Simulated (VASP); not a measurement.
# BeCd2S3 (Pmm2) in VASP: single point with PBE

Aim: the single point of BeCd2S3 with PBE.

Everything below comes from runs of VASP 6.6.1. Logs are shortened: lines on timing, memory, paths and dates and some standing lists are left out, and cuts for length are marked.

## 1. The cell of the first run

Symmetry: Pmm2, No. 25, orthorhombic system. Conventional cell: a = 3.543 Å, b = 3.612 Å, c = 9.750 Å, α = 90.00°, β = 90.00°, γ = 90.00°. Within 2.7 Å of Be (site symmetry mm2) lie 3 S at 2.03 to 2.05 Å. Cd (site symmetry mm2) has 8 S at 2.74 to 3.49 Å and 6 Cd at 3.54 to 3.80 Å and 2 Be at 3.84 Å within 3.9 Å. Within 4.0 Å of Cd (site symmetry mm2) lie 6 S at 2.70 to 2.93 Å and 6 Cd at 3.54 to 3.80 Å and 4 Be at 3.92 Å. S (site symmetry mm2) has 6 Cd at 2.74 to 2.93 Å and 7 S at 3.47 to 3.70 Å within 3.7 Å. S (site symmetry mm2) has 2 Be at 2.03 Å within 2.7 Å. S (site symmetry mm2) has 1 Be at 2.05 Å and 4 Cd at 2.70 Å within 2.8 Å.

The cell was generated, and may not be a known phase.

## 2. Single point, PBE

INCAR reads:

```
SYSTEM = BeCd2S3
  PREC = Accurate
  ENCUT = 600
  EDIFF = 1E-6
  ISMEAR = 0
  SIGMA = 0.15
  LREAL = .FALSE.
  LASPH = .TRUE.
  NELM = 120
  ALGO = Normal
  ISIF = 2
  LWAVE = .FALSE.
  LCHARG = .TRUE.
  GGA = PE
  LELF = .TRUE.
  LVHAR = .TRUE.
  NBANDS = 31
  GGA_COMPAT = .FALSE.
```

KPOINTS reads:

```
Automatic mesh
0
G
  4 3 2
  0 0 0
```

POSCAR reads:

```
BeCd2S3
1.0
    3.6122081491      0.0000000000      0.0000000000
    0.0000000000      3.5427071694      0.0000000000
    0.0000000000      0.0000000000      9.7501510843
Be Cd S
1 2 3
Direct
    0.5000000000      0.0000000000      0.3147760245
    0.0000000000      0.0000000000     -0.0330374688
    0.0000000000      0.5000000000      0.6219255728
    0.5000000000      0.5000000000      0.8579203606
    0.5000000000      0.5000000000      0.2134125390
    0.5000000000      0.0000000000      0.5250029620
```

Potentials or basis: VASP PAW PBE potentials, release 64 (Be, Cd, S).

Started as:

```bash
$ cat potpaw_PBE.64/Be/POTCAR potpaw_PBE.64/Cd/POTCAR potpaw_PBE.64/S/POTCAR > POTCAR
$ mpirun -np 1 vasp_std > vasp.out
```

OUTCAR:

```text
SYSTEM = BeCd2S3
   PREC = Accurate
   ENCUT = 600
   EDIFF = 1E-6
   ISMEAR = 0
   LREAL = .FALSE.
   LASPH = .TRUE.
   NELM = 120
   ISIF = 2
   GGA = PE

 ion  position               nearest neighbor table
   1  0.500  0.000  0.315-   5 2.03   5 2.03   6 2.05
   2  0.000  0.000  0.967-   4 2.74   4 2.74   4 2.74   4 2.74
   3  0.000  0.500  0.622-   6 2.70   6 2.70   6 2.70   6 2.70   4 2.93   4 2.93
   4  0.500  0.500  0.858-   2 2.74   2 2.74   2 2.74   2 2.74   3 2.93   3 2.93
   5  0.500  0.500  0.213-   1 2.03   1 2.03
   6  0.500  0.000  0.525-   1 2.05   3 2.70   3 2.70   3 2.70   3 2.70

  LATTYP: Found a simple orthorhombic cell.
 ALAT       =     3.5427071694
 B/A-ratio  =     1.0196180425
 C/A-ratio  =     2.7521752767

  Lattice vectors:

 A1 = (   0.0000000000,  -3.5427071694,   0.0000000000)
 A2 = (   3.6122081491,   0.0000000000,   0.0000000000)
 A3 = (   0.0000000000,   0.0000000000,   9.7501510843)

Analysis of symmetry for initial positions (statically):
=====================================================================
 Subroutine PRICEL returns:
 Original cell was already a primitive cell.

 Routine SETGRP: Setting up the symmetry group for a
 simple orthorhombic supercell.

 Subroutine GETGRP returns: Found  4 space group operations
 (whereof  4 operations were pure point group operations)
 out of a pool of  8 trial point group operations.

The static configuration has the point symmetry C_2v.

Analysis of symmetry for dynamics (positions and initial velocities):
=====================================================================
 Subroutine PRICEL returns:
 Original cell was already a primitive cell.

 Routine SETGRP: Setting up the symmetry group for a
 simple orthorhombic supercell.

 Subroutine GETGRP returns: Found  4 space group operations
 (whereof  4 operations were pure point group operations)
 out of a pool of  8 trial point group operations.

The dynamic configuration has the point symmetry C_2v.

 Subroutine INISYM returns: Found  4 space group operations
 (whereof  4 operations are pure point group operations),
 and found     1 'primitive' translations

----------------------------------------------------------------------------------------

                                     Primitive cell

  volume of cell :     124.7726

  direct lattice vectors                    reciprocal lattice vectors
     3.612208149  0.000000000  0.000000000     0.276838975  0.000000000  0.000000000
     0.000000000  3.542707169  0.000000000     0.000000000  0.282270013  0.000000000
     0.000000000  0.000000000  9.750151084     0.000000000  0.000000000  0.102562513

  length of vectors
     3.612208149  3.542707169  9.750151084     0.276838975  0.282270013  0.102562513

  position of ions in fractional coordinates (direct lattice)
     0.500000000  0.000000000  0.314776024
     0.000000000  0.000000000  0.966962531
     0.000000000  0.500000000  0.621925573
     0.500000000  0.500000000  0.857920361
     0.500000000  0.500000000  0.213412539
     0.500000000  0.000000000  0.525002962

  ion indices of the primitive-cell ions
   primitive index   ion index
                 1           1
                 2           2
                 3           3
                 4           4
                 5           5
                 6           6

----------------------------------------------------------------------------------------

 KPOINTS: Automatic mesh

Automatic generation of k-mesh.
 Grid dimensions read from file:
 generate k-points for:    4    3    2

 Generating k-lattice:

  Cartesian coordinates                     Fractional coordinates (reciprocal lattice)
     0.069209744  0.000000000  0.000000000     0.250000000  0.000000000  0.000000000
     0.000000000  0.094090004  0.000000000     0.000000000  0.333333333  0.000000000
     0.000000000  0.000000000  0.051281257     0.000000000  0.000000000  0.500000000

  Length of vectors
     0.069209744  0.094090004  0.051281257

  Shift w.r.t. Gamma in fractional coordinates (k-lattice)
     0.000000000  0.000000000  0.000000000

 Subroutine IBZKPT returns following result:
 ===========================================

 Found     12 irreducible k-points:

 Following reciprocal coordinates:
            Coordinates               Weight
  0.000000  0.000000  0.000000      1.000000
  0.250000  0.000000  0.000000      2.000000
  0.500000  0.000000  0.000000      1.000000
  0.000000  0.333333  0.000000      2.000000
  0.250000  0.333333  0.000000      4.000000
  0.500000  0.333333  0.000000      2.000000
  0.000000  0.000000  0.500000      1.000000
  0.250000  0.000000  0.500000      2.000000
  0.500000  0.000000  0.500000      1.000000
  0.000000  0.333333  0.500000      2.000000
  0.250000  0.333333  0.500000      4.000000
  0.500000  0.333333  0.500000      2.000000
   k-points           NKPTS =     12   k-points in BZ     NKDIM =     12   number of bands    NBANDS=     31
   number of dos      NEDOS =    301   number of ions     NIONS =      6
   total plane-waves  NPLWV =  67200
   dimension x,y,z NGX =    30 NGY =   28 NGZ =   80
   dimension x,y,z NGXF=    60 NGYF=   56 NGZF=  160
   ions per type =               1   2   3
   NGX,Y,Z   is equivalent  to a cutoff of  13.81, 13.14, 13.64 a.u.
   NGXF,Y,Z  is equivalent  to a cutoff of  27.61, 26.28, 27.28 a.u.
 SYSTEM =  BeCd2S3
   PREC   = accura    normal or accurate (medium, high low for compatibility)
   ISTART =      0    job   : 0-new  1-cont  2-samecut
   ICHARG =      2    charge: 1-file 2-atom 10-const
   ISPIN  =      1    spin polarized calculation?
   LNONCOLLINEAR =      F non collinear calculations
   LSORBIT =      F    spin-orbit coupling
   LASPH  =      T    aspherical Exc in radial PAW
   ENCUT  =  600.0 eV  44.10 Ry    6.64 a.u.   7.21  7.08 19.47*2*pi/ulx,y,z
   NELM   =    120;   NELMIN=  2; NELMDL= -5     # of ELM steps
   EDIFF  = 0.1E-05   stopping-criterion for ELM
   LREAL  =      F    real-space projection
   EDIFFG = 0.1E-04   stopping-criterion for IOM
   NSW    =      0    number of steps for IOM
   IBRION =     -1    ionic relax: 0-MD 1-quasi-New 2-CG
   NFREE  =      0    steps in history (QN), initial steepest desc. (CG)
   ISIF   =      2    stress and relaxation
   ISYM   =      2    0-nonsym 1-usesym 2-fastsym
   POTIM  = 0.5000    time-step for ionic-motion
   TEBEG  =    0.0;   TEEND  =   0.0 temperature during run
   PSTRESS=    0.0 pullay stress
   NELECT =      44.0000    total number of electrons
   NUPDOWN=      -1.0000    fix difference up-down
   EMIN   =  10.00;   EMAX   =-10.00  energy-range for DOS
   EFERMI =   0.00;   METHOD = LEGACY
   ISMEAR =     0;   SIGMA  =   0.15  broadening in eV -4-tet -1-fermi 0-gaus
   EFERMI_NEDOS =   21; number of points for ismear=-14 and -15
   IALGO  =     38    algorithm
   IMIX   =      4    mixing-type and parameters
     AMIX     =   0.40;   BMIX     =  1.00
     AMIX_MAG =   1.60;   BMIX_MAG =  1.00
  volume/ion in A,a.u.               =      20.80       140.33
  Fermi-wavevector in a.u.,A,eV,Ry     =   1.156607  2.185671 18.201064  1.337740
  Thomas-Fermi vector in A             =   2.293226
   LORBIT       =      0    0 simple, 1 ext, 2 COOP (PROOUT), +10 PAW based schemes
   GGA     = PE    functional components
   LHFCALC =     F    Hartree Fock is set to
   AEXX    =    0.0000 exact exchange contribution
   IVDW    =     0    specifies the selected vdW correction
   LEPSILON=     F    determine dielectric tensor
   LRPA    =     F    only Hartree local field effects (RPA)
 non-spin polarized calculation
 Gauss-broadening in eV      SIGMA  =   0.15
  energy-cutoff  :      600.00
  volume of cell :      124.77
 maximum number of plane-waves:      4190
 NGX is ok and might be reduce to    30

 number of electron      43.9999987 magnetization

 Free energy of the ion-electron system (eV)
  ---------------------------------------------------
  ext. energy  EPLUGINS =         0.00000000
  ---------------------------------------------------
  free energy    TOTEN  =       -19.55950062 eV

  energy without entropy =      -19.53711315  energy(sigma->0) =      -19.54830688

 E-fermi :   2.9343     XC(G=0):  -9.5924

 val. band max:        2.8792395405   @ k =   0.0000   0.3333   0.5000
 cond. band min:       2.9642522187   @ k =   0.5000   0.0000   0.5000
 fundamental gap:      0.0850126782
 Fermi energy:         2.9343227802

 k-point     1 :       0.0000    0.0000    0.0000
  band No.  band energies     occupation
      1     -10.3691      2.00000
      2      -9.8535      2.00000
      3      -9.2903      2.00000
      4      -5.8632      2.00000
      5      -5.7967      2.00000
      6      -5.6754      2.00000
[... 23 lines left out ...]
     30       9.6897      0.00000
     31      10.1506      0.00000

 k-point     2 :       0.2500    0.0000    0.0000
  band No.  band energies     occupation
      1     -10.0509      2.00000
      2      -9.6082      2.00000
      3      -9.0993      2.00000
      4      -5.8824      2.00000
      5      -5.7104      2.00000
      6      -5.6760      2.00000
[... 23 lines left out ...]
     30      10.2844      0.00000
     31      10.6444      0.00000

 k-point     3 :       0.5000    0.0000    0.0000
  band No.  band energies     occupation
      1      -9.6786      2.00000
      2      -9.3272      2.00000
      3      -8.8835      2.00000
      4      -5.8989      2.00000
      5      -5.7398      2.00000
      6      -5.7292      2.00000
[... 23 lines left out ...]
     30      10.3038      0.00000
     31      10.4782      0.00000

 k-point     4 :       0.0000    0.3333    0.0000
  band No.  band energies     occupation
      1      -9.7902      2.00000
      2      -9.4747      2.00000
      3      -8.9308      2.00000
      4      -5.8448      2.00000
      5      -5.7178      2.00000
      6      -5.6899      2.00000
[... 227 lines left out ...]
     30      10.0230      0.00000
     31      10.6362      0.00000

 k-point    11 :       0.2500    0.3333    0.5000
  band No.  band energies     occupation
      1      -9.5831      2.00000
      2      -9.3683      2.00000
      3      -8.7450      2.00000
      4      -5.8247      2.00000
      5      -5.7488      2.00000
      6      -5.6836      2.00000
[... 23 lines left out ...]
     30       9.9403      0.00000
     31      10.6381      0.00000

 k-point    12 :       0.5000    0.3333    0.5000
  band No.  band energies     occupation
      1      -9.4069      2.00000
      2      -9.1964      2.00000
      3      -8.5613      2.00000
      4      -5.8554      2.00000
      5      -5.8373      2.00000
      6      -5.6712      2.00000
[... 23 lines left out ...]
     30       9.1018      0.00000
     31       9.8400      0.00000

------------------------ aborting loop because EDIFF is reached ----------------------------------------

  FORCE on cell =-STRESS in cart. coord.  units (eV):
  Direction    XX          YY          ZZ          XY          YZ          ZX
  --------------------------------------------------------------------------------------
  -------------------------------------------------------------------------------------
  Total        0.2702339      0.1986202      0.1326738      0.0000000      0.0000000      0.0000000
  in kB        3.4700131      2.5504366      1.7036337      0.0000000      0.0000000      0.0000000
  external PRESSURE =       2.5746945 kB  Pullay stress =       0.0000000 kB

 VOLUME and BASIS-vectors are now :
 -----------------------------------------------------------------------------
  energy-cutoff  :      600.00
  volume of cell :      124.77
      direct lattice vectors                 reciprocal lattice vectors
     3.612208149  0.000000000  0.000000000     0.276838975  0.000000000  0.000000000
     0.000000000  3.542707169  0.000000000     0.000000000  0.282270013  0.000000000
     0.000000000  0.000000000  9.750151084     0.000000000  0.000000000  0.102562513

 POSITION                                       TOTAL-FORCE (eV/Angst)
 -----------------------------------------------------------------------------------
      1.80610      0.00000      3.06911         0.000000      0.000000      0.072753
      0.00000      0.00000      9.42803         0.000000      0.000000      0.039049
      0.00000      1.77135      6.06387         0.000000      0.000000     -0.001329
      1.80610      1.77135      8.36485         0.000000      0.000000     -0.023593
      1.80610      1.77135      2.08080         0.000000      0.000000     -0.035476
      1.80610      0.00000      5.11886         0.000000      0.000000     -0.051404
 -----------------------------------------------------------------------------------
    total drift:                               -0.000000      0.000000      0.000513

  FREE ENERGIE OF THE ION-ELECTRON SYSTEM (eV)
  ---------------------------------------------------
  free  energy   TOTEN  =       -19.5595006159 eV

  energy  without entropy=      -19.5371131534  energy(sigma->0) =      -19.54830688
```

Run time: 2.1 min. Hardware: 1 thread of Intel Xeon 8259CL, shared host; peak memory 0.27 GiB.

What came out:

```
Free energy            : -19.5595 eV
Pressure               : 0.3 GPa
Largest force          : 0.073 eV/Å
Band gap on the k mesh : zero (bands 22 and 23 overlap by 0.01 eV)
```

Forces in eV/Å, atoms in the order of the input:
```
Be   0.000  0.000  0.073
Cd   0.000  0.000  0.039
Cd   0.000  0.000 -0.001
S    0.000  0.000 -0.024
S    0.000  0.000 -0.035
S    0.000  0.000 -0.051
```

Caveat: the k points lie up to 0.59 Å⁻¹ apart; semilocal functionals underestimate gaps, and a narrow one can read as zero.

The gap in the log of VASP goes by the Fermi energy; the results here count the filled bands.